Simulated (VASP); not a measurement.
Wanted: the native input for a VASP 6.6.1 run.

| Item | Value |
| --- | --- |
| Task | single point |
| Functional | PBE |
| Potentials or basis | VASP PAW PBE potentials, release 64 (Mo_sv, S) |
| Cutoff | 520 eV |
| k mesh | 11 × 11 × 6 |
| Occupations | fermi-dirac, width 0.03 eV |
| Spin | no spin polarisation |
| Dipole correction | no |
| Further INCAR settings | ALGO = Normal; EDIFF = 1e-07; NBANDS = 20 |

The structure of MoS2 (CdI2 type) lies in POSCAR:

```
MoS2
1.0
    3.1920441918      0.0000000000      0.0000000000
   -1.5960220959      2.7643913601      0.0000000000
    0.0000000000      0.0000000000      6.8836512172
Mo S
1 2
Direct
    0.0000000000      0.0000000000      0.0000000000
    0.3333333333      0.6666666667      0.2302442752
    0.6666666667      0.3333333333      0.7697557248
```

The input as run:

INCAR

```
SYSTEM = MoS2
PREC = Accurate
ENCUT = 520
EDIFF = 1E-7
ISMEAR = -1
SIGMA = 0.03
LREAL = .False.
LASPH = .True.
NELM = 60
ALGO = Normal
ISIF = 2
LWAVE = .False.
LCHARG = .False.
GGA = PE
NBANDS = 20
```

KPOINTS

```
regular mesh
0
Gamma
  11 11 6
  0 0 0
```

Potentials or basis: VASP PAW PBE potentials, release 64 (Mo_sv, S).

Command:

```bash
$ cat potpaw_PBE.64/Mo_sv/POTCAR potpaw_PBE.64/S/POTCAR > POTCAR
$ mpirun -np 1 vasp_std > vasp.out
```

It gave:

* Pressure: -0.1 GPa
* Largest force: 0.007 eV/Å
* Band gap on the k mesh: zero (bands 13 and 14 overlap by 0.43 eV)

Caveat: this functional lacks dispersion, which binds layers or chains, so the pressure and a relaxed spacing across them are unreliable.

It took 4.1 min on 1 thread of AMD EPYC 7R13 (shared host), peak memory 0.21 GiB.
